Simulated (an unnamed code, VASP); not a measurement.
**Ba: VASP beside the unnamed code**

```xyz
1
Lattice="-2.4591 2.4591 2.4591 2.4591 -2.4591 2.4591 2.4591 2.4591 -2.4591" Properties=species:S:1:pos:R:3 pbc="T T T"
Ba    0.0000    0.0000    0.0000
```

Alike in both runs: functional PBE; dispersion D3(BJ); k mesh 12 × 12 × 12; occupations gaussian, width 0.1 eV; no spin polarisation.

The unnamed code relaxed the structure, and its values are those at the end. VASP's run is a single point on that final structure, the one shown.

|  | VASP | unnamed code |
| --- | --- | --- |
| version | VASP 6.6.1 | unnamed code |
| potentials or method | VASP PAW PBE potentials, release 64 (Ba_sv) | scalar-relativistic, plane waves, PAW |
| plane-wave cutoff (eV) | 520 | 420 |
| valence electrons in the cell | 10 | 10 |

```csv
,VASP,unnamed code,unnamed code less VASP
gap on the k mesh at the Fermi level (eV),none,none,-
pressure (GPa),0.1,0.0,-0.08
```

A gap of «none» marks a metal or a gap that the smearing closes.

Spin-orbit coupling is off throughout.

Cost of the runs:

- unnamed code: 14 s of wall time on 1 thread of an Intel Xeon at 2.3 GHz, started by `dft run input.yaml --threads 1 --pin off --max-ram 3072MiB --backend cpu --events-out ev --progress --plain --runs-dir out`.

Each run was timed once on a host shared with other jobs, which can slow it. The unnamed code's time covers its whole relaxation, of 4 steps. The unnamed code was a development build. These times show the scale of the cost.
